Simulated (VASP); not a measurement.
A run of VASP 6.6.1:

File INCAR:

```
  ALGO = Normal
  EDIFF = 1E-8
  ENCUT = 910
  GGA = PS
  GGA_COMPAT = F
  ISIF = 2
  ISMEAR = -1
  LASPH = T
  LCHARG = F
  LEFG = T
  LREAL = F
  LWAVE = F
  NBANDS = 11
  NELM = 120
  PREC = Accurate
  SIGMA = 0.05
```

File KPOINTS:

```
k-points
0
Gamma
  13 13 13
```

POSCAR

```
C
1.0
    0.0000000000      1.7857835700      1.7857835700
    1.7857835700      0.0000000000      1.7857835700
    1.7857835700      1.7857835700      0.0000000000
C
2
Direct
    0.0000000000      0.0000000000      0.0000000000
    0.2500000000      0.2500000000      0.2500000000
```

Potentials or basis: VASP PAW PBE potentials, release 64 (C_h).

Run with:

```sh
$ cat potpaw_PBE.64/C_h/POTCAR > POTCAR
$ mpirun -np 1 vasp_std > vasp.out
```

Hardware: 1 thread of AMD EPYC 9R45 96-Core Processor (Zen 5), with other jobs on the host.

Task: Estimate the wall time of this run.

Result: It took 12 s on 1 thread of AMD EPYC 9R45 96-Core Processor (Zen 5), with other jobs on the host, peak memory 0.12 GiB. Counts: scf iterations 13, k points 84.
